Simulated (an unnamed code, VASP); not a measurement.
**Mg27O26 in VASP and in the unnamed code**

```
Mg O
1.0
     0.00000    6.32550    6.32550
     6.32550    0.00000    6.32550
     6.32550    6.32550    0.00000
Mg O
27 26
Direct
  0.99999 0.99970 0.00051
  0.99944 0.99911 0.33432
  0.99998 0.99967 0.66701
  0.99951 0.33342 0.00007
  0.99956 0.33334 0.33425
  0.99982 0.33309 0.66714
  0.00001 0.66619 0.00051
  0.99984 0.66628 0.33393
  0.99982 0.66628 0.66715
  0.33370 0.99924 0.00005
  0.33371 0.99921 0.33422
  0.33342 0.99950 0.66712
  0.33375 0.33347 0.00001
  0.33325 0.33294 0.33376
  0.33324 0.33293 0.66729
  0.33342 0.66633 0.00034
  0.33327 0.66642 0.33376
  0.33343 0.66631 0.66713
  0.66649 0.99970 0.00051
  0.66660 0.99947 0.33394
  0.66657 0.99950 0.66716
  0.66663 0.33311 0.00035
  0.66675 0.33289 0.33379
  0.66663 0.33309 0.66715
  0.66663 0.66631 0.00032
  0.66665 0.66628 0.33391
  0.66663 0.66631 0.66713
  0.16664 0.16630 0.50109
  0.16662 0.16630 0.83319
  0.16666 0.50025 0.16711
  0.16653 0.49966 0.50050
  0.16668 0.50025 0.83316
  0.16662 0.83230 0.16715
  0.16664 0.83232 0.50109
  0.16674 0.83294 0.83375
  0.50060 0.16630 0.16711
  0.49999 0.16618 0.50050
  0.50061 0.16630 0.83316
  0.50002 0.49963 0.16702
  0.50001 0.49965 0.50051
  0.50005 0.49972 0.83372
  0.50062 0.83232 0.16712
  0.50004 0.83288 0.50053
  0.50003 0.83290 0.83374
  0.83268 0.16623 0.16716
  0.83266 0.16625 0.50113
  0.83327 0.16638 0.83377
  0.83267 0.50022 0.16713
  0.83324 0.49969 0.50053
  0.83324 0.49969 0.83373
  0.83327 0.83291 0.16724
  0.83320 0.83287 0.50056
  0.83327 0.83290 0.83377
```

Alike in both runs: task single point; functional PBE; k mesh 2 × 2 × 2; occupations gaussian, width 0.05 eV; collinear spin.

|  | VASP | unnamed code |
| --- | --- | --- |
| version | VASP 6.6.1 | unnamed code |
| potentials or method | VASP PAW PBE potentials, release 64 (Mg, O) | scalar-relativistic, plane waves, PAW |
| plane-wave cutoff (eV) | 520 | 420 |
| valence electrons in the cell | 210 | 426 |

|  | VASP | unnamed code | unnamed code less VASP |
| --- | --- | --- | --- |
| gap on the k mesh at the Fermi level (eV) | 2.62 | 2.62 | +0.001 |
| rms of the force components (eV/Å) | 0.005 | 0.003 | -0.0021 |

Atom by atom the forces differ by 0.002 eV/Å (rms over components). VASP's potentials hold 210 valence electrons a cell and the unnamed code's 426, so a difference there can come from the potentials and not from the codes. The unnamed code's warnings: stability check not made.

The k mesh is coarse, so the values compare programs but aren't converged.

Run times:

|  | VASP | unnamed code |
| --- | --- | --- |
| wall time | not given | 5.6 min |
| run on | 1 MPI rank | 4 threads |
| processor | AMD EPYC 7R13 (Zen 3) | Arm Neoverse N1 |
| GPUs | 1 NVIDIA H100 GPU | none |
| launch command | `mpirun -np 1 vasp_std > vasp.out` | `dft run input.yaml --threads 4 --pin off --max-ram 10240MiB --backend cpu --events-out ev --progress --plain --runs-dir out` |

Each run was timed once on a shared host, so it is rough. A run may also have computed things that aren't shown. The unnamed code was a development build.
